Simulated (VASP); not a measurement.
A run of VASP 6.6.1 is set up as follows.

The input INCAR:

```
SYSTEM = La2TaO5
ALGO = Normal ; EDIFF = 1E-6
ENCUT = 600 ; GGA = PE
GGA_COMPAT = .FALSE. ; ISIF = 2
ISMEAR = 0 ; LASPH = .TRUE.
LCHARG = .TRUE. ; LELF = .TRUE.
LMAXMIX = 6 ; LREAL = .FALSE.
LVHAR = .TRUE. ; LWAVE = .FALSE.
NBANDS = 42 ; NELM = 200
PREC = Accurate ; SIGMA = 0.15
```

The input KPOINTS:

```
k-points
0
G
  3 3 2
  0 0 0
```

The input POSCAR:

```
La2TaO5
1.0
    4.0725439048      0.0000000028      0.0000000000
   -2.0362719549      3.5269264782      0.0000000000
    0.0000000000      0.0000000000      9.2636855570
La Ta O
2 1 5
Direct
    0.0000000000      0.0000000000      0.8470844236
    0.0000000000      0.0000000000      0.1529155764
    0.0000000000      0.0000000000      0.5000000000
    0.5000000000      0.0000000000      0.0000000000
    0.0000000000      0.5000000000      0.0000000000
    0.5000000000      0.5000000000      0.0000000000
    0.3333333333      0.6666666667      0.5000000000
    0.6666666667      0.3333333333      0.5000000000
```

Potentials or basis: VASP PAW PBE potentials, release 64 (La, Ta_pv, O).

The run is started by

```console
$ cat potpaw_PBE.64/La/POTCAR potpaw_PBE.64/Ta_pv/POTCAR potpaw_PBE.64/O/POTCAR > POTCAR
$ mpirun -np 1 vasp_std > vasp.out
```

**Question.** What does it give for the band gap on the k mesh?

**Answer.** Zero (an odd number of electrons rules out a gap without spin polarisation).

**Question.** Predict the pressure.

**Answer.** 0.0 GPa.

Stress tensor (GPa, compression positive):
```
-0.03  0.00  0.00
 0.00 -0.03  0.00
 0.00  0.00  0.13
```

Caveat: the k points lie up to 0.59 Å⁻¹ apart, too coarse for converged energies and pressures of a metal; spin-orbit coupling is left out, which moves the levels of the heavy elements; an odd number of electrons without spin polarisation forces a metal; a magnetic or distorted state may lie lower.

The PBE single point behind this (8 atoms in its input) took 57 s (wall time) on one MPI rank of Intel Xeon 8481C. The host was shared, so the time is rough.
